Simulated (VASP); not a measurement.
CmSiOs, 3 atoms in the cell. Symmetry: P-6m2, No. 187, hexagonal system. The conventional cell has a = 4.112 Å, b = 4.112 Å, c = 3.977 Å, α = 90.00°, β = 90.00°, γ = 120.00°. Within 4.2 Å of Cm (site symmetry -6m2) lie 6 Si at 3.10 Å and 6 Os at 3.10 Å and 8 Cm at 3.98 to 4.11 Å. Os (site symmetry -6m2) has 3 Si at 2.37 Å and 6 Cm at 3.10 Å within 3.1 Å. Within 3.1 Å of Si (site symmetry -6m2) lie 3 Os at 2.37 Å and 6 Cm at 3.10 Å. 

```yaml
Program: VASP 6.6.1
Task: single point
Functional: PBEsol
Potentials_or_basis: VASP PAW PBE potentials, release 64 (Cm, Os, Si)
Cutoff: 520 eV
k_mesh: 10 × 10 × 8
Occupations: gaussian, width 0.05 eV
Spin: collinear spin
Starting_moments: "[7.29, 0.0, 0.0] μB"
Dipole_correction: no
Further_INCAR_settings: ALGO = Normal; EDIFF = 1e-07; NBANDS = 26
```

Potentials or basis: VASP PAW PBE potentials, release 64 (Cm, Os, Si).

Run with:

```console
$ cat potpaw_PBE.64/Cm/POTCAR potpaw_PBE.64/Os/POTCAR potpaw_PBE.64/Si/POTCAR > POTCAR
$ mpirun -np 1 vasp_std > vasp.out
```

Hardware: 1 thread of Intel(R) Xeon(R) Platinum 8259CL CPU @ 2.50GHz (Skylake/Cascade Lake), on a shared host.

Problem. Estimate the wall time of this run.

Solution. Run time: 8.9 min on 1 thread of Intel(R) Xeon(R) Platinum 8259CL CPU @ 2.50GHz (Skylake/Cascade Lake) (shared host), peak memory 0.36 GiB. Counts: scf iterations 39, k points 70.
